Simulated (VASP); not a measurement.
# Li8Nb8O23 (a cell with a defect): single point with r2SCAN

The system is Li8Nb8O23 (a cell with a defect).

```xyz
39
Lattice="2.5950 1.4982 4.6722 -5.1899 2.9964 9.3444 0.0000 -5.9928 9.3444" Properties=species:S:1:pos:R:3 pbc="T T T"
Li    0.0104   -0.1642   10.0388
Li   -0.2202    0.0468    3.2617
Li   -0.2451   -3.2615   14.7746
Li    0.1630   -2.9141    7.6608
Li   -2.5488    1.4433   15.2625
Li   -2.5720    1.5326    7.6561
Li   -2.5135   -1.4268   19.2998
Li   -2.6471   -1.5112   12.5171
Nb    0.0192    0.0647   13.9804
Nb   -0.0471   -0.0528    6.9146
Nb   -0.0904   -3.0693   18.6116
Nb    0.2851   -2.8890   11.9652
Nb   -2.5783    1.4885   18.6307
Nb   -2.6746    1.7781   12.0169
Nb   -2.4211   -1.4536   23.6326
Nb   -2.6128   -1.5436   16.2836
O    -0.9790   -1.3241    8.2753
O    -0.6862    1.3983    8.3588
O     1.5834   -0.2281    8.3833
O     0.6871   -1.5637    6.0370
O     0.9929    1.3204    6.0663
O    -1.6296    0.1608    5.9444
O    -1.0334   -4.2000   12.9934
O    -0.4818   -1.6838   13.3880
O     1.7258   -3.1363   13.0460
O     0.5661   -4.4660   10.7805
O     1.0554   -1.7122   10.7434
O    -1.6494   -1.1032   10.8781
O    -3.5073    0.1955   12.9760
O    -3.3544    3.0970   13.0833
O    -1.0224    1.4262   13.1268
O    -1.6051    2.6704   10.7480
O    -4.2269    1.6845   10.7768
O    -3.5533   -2.7938   17.8284
O    -3.1914   -0.0476   17.7333
O    -1.0546   -1.7081   17.7488
O    -2.0491   -3.1330   15.4397
O    -1.6097   -0.2609   15.3726
O    -4.2546   -1.3002   15.4009
```

```yaml
Program: VASP 6.6.1
Task: single point
Functional: r2SCAN
Potentials_or_basis: VASP PAW PBE potentials, release 64 (Li_sv, Nb_sv, O)
Cutoff: 720 eV
k_mesh: 1 × 1 × 1, shifted
Occupations: fermi-dirac, width 0.01 eV
Spin: no spin polarisation
Dipole_correction: no
Charge: 2
Further_INCAR_settings: LREAL = Auto; ALGO = Normal; EDIFF = 1e-06; NBANDS = 158; NELECT = 264.0
```

```
Largest force : 0.156 eV/Å
```

Forces in eV/Å, atoms in the order of the input:
```
Li   0.027 -0.012 -0.025
Li  -0.021 -0.013 -0.027
Li   0.006  0.009 -0.028
Li   0.018 -0.022 -0.009
Li  -0.003  0.010 -0.017
Li   0.007  0.000 -0.005
Li   0.010 -0.019 -0.021
Li   0.008  0.005  0.017
Nb  -0.021 -0.017 -0.007
Nb   0.005 -0.023 -0.045
Nb   0.008  0.020 -0.036
Nb   0.156  0.005 -0.002
Nb  -0.033 -0.014 -0.025
Nb  -0.040  0.061  0.048
Nb   0.026  0.032 -0.050
Nb  -0.015  0.018 -0.052
O   -0.081  0.053  0.032
O    0.073  0.062  0.012
O    0.041 -0.116  0.037
O   -0.114  0.051  0.024
O   -0.004 -0.113  0.037
O    0.104  0.038  0.039
O   -0.055  0.023  0.074
O    0.108  0.067 -0.062
O   -0.115 -0.024 -0.057
O   -0.031 -0.045 -0.009
O    0.002 -0.075  0.077
O   -0.068 -0.023 -0.139
O   -0.101  0.087  0.018
O    0.120 -0.081 -0.052
O   -0.013 -0.069 -0.010
O   -0.031 -0.032  0.060
O    0.038  0.141  0.014
O   -0.081  0.027  0.055
O    0.084  0.086  0.033
O   -0.010 -0.111  0.033
O   -0.073  0.059  0.027
O   -0.023 -0.093  0.035
O    0.091  0.048  0.008
```

Levels at points of the mesh, in eV from the Fermi level:
```csv
k point,band 129,band 130,band 131,band 132,band 133,band 134,band 135,band 136
"(0.25, 0.25, 0.25)",-0.70,-0.63,-0.57,-0.32,3.12,3.25,3.38,3.57
```

Wall time 28 min on 1 thread of Oxide Virtual Turin-like Processor (shared host), peak memory 1.1 GiB.

Caveat: the k points lie up to 1.14 Å⁻¹ apart, too coarse for converged energies, forces and pressures; the cell carries a net charge on a neutralising background, which shifts energy and pressure; the cell is charged against a uniform background, so pressure and absolute levels hang on convention; the PAW data sets were made with another functional, which shifts forces and pressure a little.
